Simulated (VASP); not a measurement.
Wanted: the native input for a VASP 6.6.1 run.

```
Task                   : relaxation of cell and atoms
Functional             : PBE
Potentials or basis    : VASP PAW PBE potentials, release 64 (Mg, Zr_sv, H)
Cutoff                 : 600 eV
k mesh                 : 4 × 4 × 3
Occupations            : gaussian, width 0.15 eV
Spin                   : no spin polarisation
Dipole correction      : no
Further INCAR settings : ALGO = Normal; EDIFF = 1e-07; IBRION = 2; EDIFFG = -0.08; NSW = 36; ISIF = 3
```

The structure of MgZrH4 lies in POSCAR:

```
MgZrH4
1.0
    2.2362348000     -2.6642075600      0.0000000000
    2.2362348000      2.6642075600      0.0000000000
    0.0000000000      0.0000000000      4.4768340400
Mg Zr H
1 1 4
Direct
    0.5000000000      0.5000000000      0.5000000000
    0.0000000000      0.0000000000      0.0000000000
    0.6040390100      0.3959609900      0.0000000000
    0.1042140100      0.8957859900      0.5000000000
    0.8957859900      0.1042140100      0.5000000000
    0.3959609900      0.6040390100      0.0000000000
```

The cell was generated, and may not be a known phase.

The input as run:

INCAR

```
ALGO = Normal
EDIFF = 1E-7
EDIFFG = -0.08
ENCUT = 600
GGA = PE
GGA_COMPAT = F
IBRION = 2
ISIF = 3
ISMEAR = 0
LASPH = T
LCHARG = F
LREAL = F
LWAVE = F
NELM = 120
NELMIN = 4
NSW = 36
PREC = Accurate
SIGMA = 0.15
```

KPOINTS

```
k-points
0
Gamma
  4 4 3
```

Potentials or basis: VASP PAW PBE potentials, release 64 (Mg, Zr_sv, H).

The run is started by

```console
$ cat potpaw_PBE.64/Mg/POTCAR potpaw_PBE.64/Zr_sv/POTCAR potpaw_PBE.64/H/POTCAR > POTCAR
$ mpirun -np 1 vasp_std > vasp.out
```

Results of the run:

```
Relaxed volume                        : 8.37 Å³/atom
Relaxed cell                          : a = 3.685 Å, b = 3.685 Å, c = 4.060 Å, α = 90.00°, β = 90.00°, γ = 114.41°
Space group after relaxing (to 0.1 Å) : Cmmm (No. 65)
Energy gained by relaxing             : 280.2 meV/atom
Ionic steps                           : 10
Pressure after relaxing               : -0.1 GPa
Largest force after relaxing          : 0.007 eV/Å
Band gap on the k mesh                : zero (filled and empty bands touch)
```

Caveat: the k points lie up to 0.52 Å⁻¹ apart in the final cell.

Wall time 110 s on 1 thread of Intel Xeon 8481C, with other jobs on the host, peak memory 0.19 GiB.
